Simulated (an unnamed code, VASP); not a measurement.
# One calculation of MnSn3, two programs

```
Sn Mn
1.0
     0.00000    3.87652    3.87652
     3.87652    0.00000    3.87652
     3.87652    3.87652    0.00000
Sn Mn
3 1
Direct
  0.25000 0.25000 0.25000
  0.75000 0.75000 0.75000
  0.50000 0.50000 0.50000
  0.00000 0.00000 0.00000
```

Alike in both runs: task single point; functional PBE; k mesh 10 × 10 × 10; occupations gaussian, width 0.1 eV; no spin polarisation.

|  | VASP | unnamed code |
| --- | --- | --- |
| version | VASP 6.6.1 | unnamed code |
| potentials or method | VASP PAW PBE potentials, release 64 (Sn_d, Mn_pv) | scalar-relativistic, plane waves, PAW |
| plane-wave cutoff (eV) | 520 | 420 |
| valence electrons in the cell | 55 | 57 |

|  | VASP | unnamed code | unnamed code less VASP |
| --- | --- | --- | --- |
| gap on the k mesh at the Fermi level (eV) | none | none | - |
| pressure (GPa) | -10.3 | -10.3 | +0.02 |

A gap of «none» marks a metal or a gap that the smearing closes. VASP's potentials hold 55 valence electrons a cell and the unnamed code's 57, so a difference there can come from the potentials and not from the codes.

Time and hardware:

|  | VASP | unnamed code |
| --- | --- | --- |
| wall time | not given | 23 s |
| run on | 1 core | 1 thread |
| processor | AMD EPYC 9R14 (Zen 4) | Intel Xeon at 2.5 GHz (Skylake/Cascade Lake) |
| launch command | `mpirun -np 1 vasp_std > vasp.out` | `dft run input.yaml --threads 1 --pin off --max-ram 2560MiB --backend cpu --events-out ev --progress --plain --runs-dir out` |

Each time is that of a single run on a shared host, so it is rough. A run may also have computed things that aren't shown. The unnamed code was a development build. These times show the scale of the cost.
